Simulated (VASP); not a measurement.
TaAl2O5, 8 atoms in the cell. It takes space group P-62m (No. 189, hexagonal). The conventional cell has a = 4.920 Å, b = 4.920 Å, c = 5.319 Å, α = 90.00°, β = 90.00°, γ = 120.00°. Within 2.4 Å of Ta (site symmetry -62m) lie 2 O at 1.77 Å. Al (site symmetry -6) has 3 Al at 2.84 Å and 3 Ta at 2.84 Å and 12 O at 3.01 to 3.35 Å within 3.7 Å. O (site symmetry m2m) has 8 O at 2.46 to 2.62 Å and 4 Al at 3.01 Å within 3.2 Å. O (site symmetry 3m) has 1 O at 1.77 Å and 1 Ta at 1.77 Å within 2.4 Å. The cell was generated, and may not be a known phase.

| Quantity | Value |
| --- | --- |
| Program | VASP 6.6.1 |
| Task | single point |
| Functional | PBE |
| Potentials or basis | VASP PAW PBE potentials, release 64 (Ta_pv, Al, O) |
| Cutoff | 600 eV |
| k mesh | 3 × 3 × 2 |
| Occupations | gaussian, width 0.15 eV |
| Spin | no spin polarisation |
| Dipole correction | no |
| Further INCAR settings | ALGO = Normal; EDIFF = 1e-06; NBANDS = 34 |

Potentials or basis: VASP PAW PBE potentials, release 64 (Ta_pv, Al, O).

Command:

```console
$ cat potpaw_PBE.64/Ta_pv/POTCAR potpaw_PBE.64/Al/POTCAR potpaw_PBE.64/O/POTCAR > POTCAR
$ mpirun -np 1 vasp_std > vasp.out
```

Hardware: 1 thread of Intel Xeon 8481C (shared host).

How long does it take, and how much memory?

Wall time 39 s on 1 thread of Intel Xeon 8481C (shared host), peak memory 0.25 GiB. Counts: scf iterations 18, k points 6.
